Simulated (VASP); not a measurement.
Input of a VASP 6.6.1 run:

INCAR

```
SYSTEM = WSeS
ALGO = Normal ; DIPOL = 0.5 0.5 0.500
EDIFF = 1E-6 ; ENCUT = 400
GGA = PE ; GGA_COMPAT = .False.
IDIPOL = 3 ; ISIF = 2
ISMEAR = 0 ; IVDW = 12
LASPH = .True. ; LCHARG = .True.
LDIPOL = .True. ; LELF = .True.
LREAL = .False. ; LVACPOTAV = .True.
LVHAR = .True. ; LWAVE = .False.
NBANDS = 20 ; NELM = 120
NELMDL = -8 ; PREC = Accurate
SIGMA = 0.02
```

Contents of KPOINTS:

```
k-points
0
Gamma
  12 12 1
  0 0 0
```

File POSCAR:

```
WSeS
1.0
    3.2220000000      0.0000000000      0.0000000000
   -1.6110000000      2.7903338510      0.0000000000
    0.0000000000      0.0000000000     32.0000000000
W S Se
1 1 1
Direct
    0.0000000000      0.0000000000      0.5018326433
    0.3333333333      0.6666666667      0.5500367988
    0.3333333333      0.6666666667      0.4481305488
```

Potentials or basis: VASP PAW PBE potentials, release 64 (W_sv, S, Se).

Launch:

```console
$ cat potpaw_PBE.64/W_sv/POTCAR potpaw_PBE.64/S/POTCAR potpaw_PBE.64/Se/POTCAR > POTCAR
$ mpirun -np 1 vasp_std > vasp.out
```

Estimate the largest force.

0.040 eV/Å.

What does it give for the dispersion energy per atom?

-0.324 eV.

What does it give for the band gap on the k mesh?

1.79 eV (least direct gap 1.81 eV).

Forces in eV/Å, atoms in the order of the input:
```
W    0.000  0.000  0.037
S    0.000  0.000  0.004
Se   0.000  0.000 -0.040
```

Caveat: spin-orbit coupling is left out, which moves the levels of the heavy elements.

Timing: the PBE+D3(BJ) single point behind this (3 atoms in its input) took 2.1 min of wall time on one MPI rank of Intel Xeon (Emerald Rapids). The host was shared with other jobs, which can slow a run.
